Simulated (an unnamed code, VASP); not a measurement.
## Ga in VASP and in the unnamed code

```
Ga
1.0
    -1.68742    1.68742    1.68742
     1.68742   -1.68742    1.68742
     1.68742    1.68742   -1.68742
Ga
1
Direct
  0.00000 0.00000 0.00000
```

Alike in both runs: functional PBE; k mesh 17 × 17 × 17; occupations fermi-dirac, width 0.05 eV; no spin polarisation.

The unnamed code relaxed the structure, and its values are those at the end. VASP's run is a single point on that final structure, the one shown.

|  | VASP | unnamed code |
| --- | --- | --- |
| version | VASP 6.6.1 | unnamed code |
| potentials or method | VASP PAW PBE potentials, release 64 (Ga_d) | PAW with the unnamed code's default frozen-core files, scalar-relativistic |
| plane-wave cutoff (eV) | 520 | 420 |
| valence electrons in the cell | 13 | 13 |

```tsv
	VASP	unnamed code	unnamed code less VASP
pressure (GPa)	0.1	0.0	-0.06
```

How long it took:

|  | VASP | unnamed code |
| --- | --- | --- |
| wall time | not given | 6.5 s |
| run on | 1 core | 1 thread |
| processor | Intel Xeon 8259CL | Arm Neoverse V1 |
| launch command | `mpirun -np 1 vasp_std > vasp.out` | `dft run input.yaml --threads 1 --pin off --max-ram 3072MiB --backend cpu --events-out ev --progress --plain --runs-dir out` |

Each run was timed once on a shared host, so it is rough. The unnamed code's time covers its whole relaxation, of 3 steps. The unnamed code was a development build.
